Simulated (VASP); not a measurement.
# F (Fd-3m) in VASP: single point with PBE

Aim: the single point of F with PBE.

Everything below comes from runs of VASP 6.6.1. Logs are shortened: lines on timing, memory, paths and dates and some standing lists are left out, and cuts for length are marked.

## 1. The cell of the first run

The structure is cubic, space group Fd-3m (No. 227). The conventional cell has a = 4.650 Å, b = 4.650 Å, c = 4.650 Å, α = 90.00°, β = 90.00°, γ = 90.00°. F (site symmetry -43m) has 4 F at 2.01 Å within 2.7 Å.

## 2. Single point, PBE

File INCAR:

```
ALGO = Normal
EDIFF = 1E-6
ENCUT = 600
GGA = PE
GGA_COMPAT = False
ISIF = 2
ISMEAR = -1
LASPH = True
LCHARG = False
LREAL = False
LWAVE = False
NBANDS = 14
NELM = 120
PREC = Accurate
SIGMA = 0.08
```

File KPOINTS:

```
k-points
0
Gamma
  14 14 14
```

File POSCAR:

```
F
1.0
    0.0000000000      2.3251800558      2.3251800558
    2.3251800558      0.0000000000      2.3251800558
    2.3251800558      2.3251800558      0.0000000000
F
2
Direct
   -0.1250000000     -0.1250000000     -0.1250000000
    0.1250000000      0.1250000000      0.1250000000
```

Potentials or basis: VASP PAW PBE potentials, release 64 (F).

Run with:

```sh
$ cat potpaw_PBE.64/F/POTCAR > POTCAR
$ mpirun -np 1 vasp_std > vasp.out
```

OUTCAR:

```text
EDIFF = 1E-6
   ENCUT = 600
   GGA = PE
   ISIF = 2
   ISMEAR = -1
   LASPH = True
   LREAL = False
   NELM = 120
   PREC = Accurate

 ion  position               nearest neighbor table
   1  0.875  0.875  0.875-
   2  0.125  0.125  0.125-

  LATTYP: Found a face centered cubic cell.
 ALAT       =     4.6503601116

  Lattice vectors:

 A1 = (   0.0000000000,   2.3251800558,   2.3251800558)
 A2 = (   2.3251800558,   0.0000000000,   2.3251800558)
 A3 = (   2.3251800558,   2.3251800558,   0.0000000000)

Analysis of symmetry for initial positions (statically):
=====================================================================
 Subroutine PRICEL returns:
 Original cell was already a primitive cell.

 Routine SETGRP: Setting up the symmetry group for a
 face centered cubic supercell.

 Subroutine GETGRP returns: Found 48 space group operations
 (whereof 12 operations were pure point group operations)
 out of a pool of 48 trial point group operations.

The static configuration has the point symmetry D_3d.
 The point group associated with its full space group is O_h .

Analysis of symmetry for dynamics (positions and initial velocities):
=====================================================================
 Subroutine PRICEL returns:
 Original cell was already a primitive cell.

 Routine SETGRP: Setting up the symmetry group for a
 face centered cubic supercell.

 Subroutine GETGRP returns: Found 48 space group operations
 (whereof 12 operations were pure point group operations)
 out of a pool of 48 trial point group operations.

The dynamic configuration has the point symmetry D_3d.
 The point group associated with its full space group is O_h .

 Subroutine INISYM returns: Found 48 space group operations
 (whereof 12 operations are pure point group operations),
 and found     1 'primitive' translations

----------------------------------------------------------------------------------------

                                     Primitive cell

  volume of cell :      25.1420

  direct lattice vectors                    reciprocal lattice vectors
     0.000000000  2.325180056  2.325180056    -0.215037110  0.215037110  0.215037110
     2.325180056  0.000000000  2.325180056     0.215037110 -0.215037110  0.215037110
     2.325180056  2.325180056  0.000000000     0.215037110  0.215037110 -0.215037110

  length of vectors
     3.288301170  3.288301170  3.288301170     0.372455200  0.372455200  0.372455200

  position of ions in fractional coordinates (direct lattice)
     0.875000000  0.875000000  0.875000000
     0.125000000  0.125000000  0.125000000
[... 89 lines left out ...]
   NUPDOWN=      -1.0000    fix difference up-down
   EMIN   =  10.00;   EMAX   =-10.00  energy-range for DOS
   EFERMI =   0.00;   METHOD = LEGACY
   ISMEAR =    -1;   SIGMA  =   0.08  broadening in eV -4-tet -1-fermi 0-gaus
   EFERMI_NEDOS =   21; number of points for ismear=-14 and -15
   IALGO  =     38    algorithm
   IMIX   =      4    mixing-type and parameters
     AMIX     =   0.40;   BMIX     =  1.00
     AMIX_MAG =   1.60;   BMIX_MAG =  1.00
  volume/ion in A,a.u.               =      12.57        84.83
  Fermi-wavevector in a.u.,A,eV,Ry     =   1.346845  2.545168 24.680849  1.813991
  Thomas-Fermi vector in A             =   2.474644
   LORBIT       =      0    0 simple, 1 ext, 2 COOP (PROOUT), +10 PAW based schemes
   GGA     = PE    functional components
   LHFCALC =     F    Hartree Fock is set to
   AEXX    =    0.0000 exact exchange contribution
   IVDW    =     0    specifies the selected vdW correction
   LEPSILON=     F    determine dielectric tensor
   LRPA    =     F    only Hartree local field effects (RPA)
 non-spin polarized calculation
  energy-cutoff  :      600.00
  volume of cell :       25.14
 maximum number of plane-waves:       872
 NGX is ok and might be reduce to    28

 number of electron      14.0000000 magnetization

 Free energy of the ion-electron system (eV)
  ---------------------------------------------------
  ext. energy  EPLUGINS =         0.00000000
  ---------------------------------------------------
  free energy    TOTEN  =        -1.88115416 eV

  energy without entropy =       -1.77695795  energy(sigma->0) =       -1.82905606

 E-fermi :  -3.7803     XC(G=0):  -8.7513

 val. band max:       -3.7830143017   @ k =   0.4286   0.2857   0.0714
 cond. band min:      -3.7778180587   @ k =   0.5000   0.1429   0.0714
 fundamental gap:      0.0051962430
 Fermi energy:        -3.7802998228

 k-point     1 :       0.0000    0.0000    0.0000
  band No.  band energies     occupation
      1     -26.6384      2.00000
      2     -22.9151      2.00000
      3      -6.7966      2.00000
      4      -6.7966      2.00000
      5      -6.7966      2.00000
      6      -4.6741      1.99997
      7      -4.6741      1.99997
      8      -4.6741      1.99997
      9       6.3607      0.00000
     10      21.3758      0.00000
     11      21.3758      0.00000
     12      21.3758      0.00000
     13      22.5615      0.00000
     14      22.5615      0.00000
[... 377 lines left out ...]
      1     -26.1911      2.00000
      2     -23.4447      2.00000
      3      -7.4991      2.00000
      4      -7.3575      2.00000
      5      -6.6805      2.00000
      6      -4.9397      2.00000
      7      -4.1044      1.96578
      8      -4.0723      1.94932
      9       8.1639      0.00000
     10      15.6115      0.00000
     11      18.9004      0.00000
     12      19.6156      0.00000
     13      22.5619      0.00000
     14      24.1321      0.00000

 [... further k-points ...]

------------------------ aborting loop because EDIFF is reached ----------------------------------------

  FORCE on cell =-STRESS in cart. coord.  units (eV):
  Direction    XX          YY          ZZ          XY          YZ          ZX
  --------------------------------------------------------------------------------------
  -------------------------------------------------------------------------------------
  Total        1.2114391      1.2114391      1.2114391      0.0000000     -0.0000000     -0.0000000
  in kB       77.1991329     77.1991329     77.1991329      0.0000000     -0.0000000     -0.0000000
  external PRESSURE =      77.1991329 kB  Pullay stress =       0.0000000 kB

 VOLUME and BASIS-vectors are now :
 -----------------------------------------------------------------------------
  energy-cutoff  :      600.00
  volume of cell :       25.14
      direct lattice vectors                 reciprocal lattice vectors
     0.000000000  2.325180056  2.325180056    -0.215037110  0.215037110  0.215037110
     2.325180056  0.000000000  2.325180056     0.215037110 -0.215037110  0.215037110
     2.325180056  2.325180056  0.000000000     0.215037110  0.215037110 -0.215037110

 POSITION                                       TOTAL-FORCE (eV/Angst)
 -----------------------------------------------------------------------------------
      4.06907      4.06907      4.06907        -0.000000     -0.000000     -0.000000
      0.58130      0.58130      0.58130         0.000000      0.000000      0.000000
 -----------------------------------------------------------------------------------
    total drift:                                0.000000      0.000000     -0.000000

  FREE ENERGIE OF THE ION-ELECTRON SYSTEM (eV)
  ---------------------------------------------------
  free  energy   TOTEN  =        -1.8811541636 eV

  energy  without entropy=       -1.7769579482  energy(sigma->0) =       -1.82905606
```

stdout:

```text
POSCAR found type information on POSCAR F
 POSCAR found :  1 types and       2 ions
 scaLAPACK will be used
 LDA part: xc-table for (Slater+PW92), standard interpolation
 POSCAR, INCAR and KPOINTS ok, starting setup
 FFT: planning ... GRIDC
 FFT: planning ... GRID_SOFT
 FFT: planning ... GRID
 WAVECAR not read
 entering main loop
```

Wall time 36 s (1 thread of Intel Xeon 8481C, shared host); peak memory 0.17 GiB.

What came out:

- Free energy: -1.8812 eV
- Pressure: 7.7 GPa
- Band gap on the k mesh: zero (bands 7 and 8 overlap by 1.23 eV)

Levels at points of the mesh, in eV from the Fermi level:
```
           k point  band 5  band 6  band 7  band 8  band 9  band 10
(0.00, 0.00, 0.00)   -3.02   -0.89   -0.89   -0.89   10.14    25.16
(0.50, 0.00, 0.00)   -3.58   -0.30   -0.30   -0.25   14.16    16.46
(0.50, 0.50, 0.00)   -2.18   -2.18    0.33    0.33   15.00    15.00
```

Caveat: the cell stands under pressure.
